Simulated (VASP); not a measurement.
Set up this calculation in VASP 6.6.1, as the native input.

- Task: single point
- Functional: HSE06
- Potentials or basis: VASP PAW PBE potentials, release 64 (Pt, O, Se)
- Cutoff: 520 eV
- k mesh: 6 × 6 × 1
- Occupations: gaussian, width 0.01 eV
- Spin: non-collinear spin, zero start, spin-orbit coupling
- Starting moments: [[0.0, 0.0, 0.0], [0.0, 0.0, 0.0], [0.0, 0.0, 0.0]] μB
- Dipole correction: yes
- Grid for exact exchange (PRECFOCK): Normal
- Further INCAR settings: ALGO = Normal; EDIFF = 1e-06; NBANDS = 35
- Share of exact exchange: 0.25
- Screening parameter: 0.2079 1/Å

The system is PtSeO, a slab with vacuum.

```xyz
3
Lattice="3.4379 0.0000 0.0000 -1.7190 2.9773 0.0000 0.0000 0.0000 29.2964" Properties=species:S:1:pos:R:3 pbc="T T T"
Pt    0.0000    0.0000    9.1246
O     0.0000    1.9849   10.0624
Se    1.7190    0.9924    7.8131
```

One way to write it, as run:

POSCAR

```
PtSeO
1.0
    3.4379100751      0.0000000000      0.0000000000
   -1.7189550376      2.9773174610      0.0000000000
    0.0000000000      0.0000000000     29.2963762120
Pt O Se
1 1 1
Direct
    0.0000000000      0.0000000000      0.3114578267
    0.3333333333      0.6666666667      0.3434677413
    0.6666666667      0.3333333333      0.2666901228
```

INCAR.step1

```
SYSTEM = PtSeO
ALGO = Normal
DIPOL = 0.5 0.5 0.307
EDIFF = 1E-5
ENCUT = 520
GGA = PE
GGA_COMPAT = .FALSE.
IDIPOL = 3
ISIF = 2
ISMEAR = 0
KPAR = 4
LASPH = .TRUE.
LCHARG = .FALSE.
LDIPOL = .TRUE.
LMAXMIX = 4
LNONCOLLINEAR = .TRUE.
LORBIT = 11
LORBMOM = .TRUE.
LREAL = .FALSE.
LSORBIT = .TRUE.
LWAVE = .TRUE.
MAGMOM = 0 0 0 0 0 0 0 0 0
NBANDS = 35
NELM = 150
PREC = Accurate
SIGMA = 0.01
```

INCAR.step2

```
SYSTEM = PtSeO
ALGO = Normal
DIPOL = 0.5 0.5 0.307
EDIFF = 1E-6
ENCUT = 520
GGA = PE
GGA_COMPAT = .FALSE.
HFSCREEN = 0.2079
IDIPOL = 3
ISIF = 2
ISMEAR = 0
ISTART = 1
KPAR = 4
LASPH = .TRUE.
LCHARG = .FALSE.
LDIPOL = .TRUE.
LHFCALC = .TRUE.
LMAXMIX = 4
LNONCOLLINEAR = .TRUE.
LORBIT = 11
LORBMOM = .TRUE.
LREAL = .FALSE.
LSORBIT = .TRUE.
LWAVE = .FALSE.
MAGMOM = 0 0 0 0 0 0 0 0 0
NBANDS = 35
NELM = 150
PREC = Accurate
PRECFOCK = Normal
SIGMA = 0.01
```

KPOINTS

```
k-points
0
G
  6 6 1
  0 0 0
```

Potentials or basis: VASP PAW PBE potentials, release 64 (Pt, O, Se).

Command:

```console
$ cat potpaw_PBE.64/Pt/POTCAR potpaw_PBE.64/O/POTCAR potpaw_PBE.64/Se/POTCAR > POTCAR
$ cp INCAR.step1 INCAR
$ mpirun -np 4 vasp_ncl > vasp.out
$ cp INCAR.step2 INCAR
$ mpirun -np 4 vasp_ncl > vasp.out
```

It gave:

The largest force is 0.504 eV/Å, the net moment is 0.00 μB per cell and the valence electrons inside the program's atomic spheres are Pt 9.33; O 4.87; Se 3.94.

Caveat: the PAW data sets were made with another functional, which shifts forces and pressure a little.

It took 77 min on 4 MPI ranks on Intel(R) Xeon(R) Platinum 8488C (Sapphire Rapids), on a shared host, peak memory 1.3 GiB a rank.
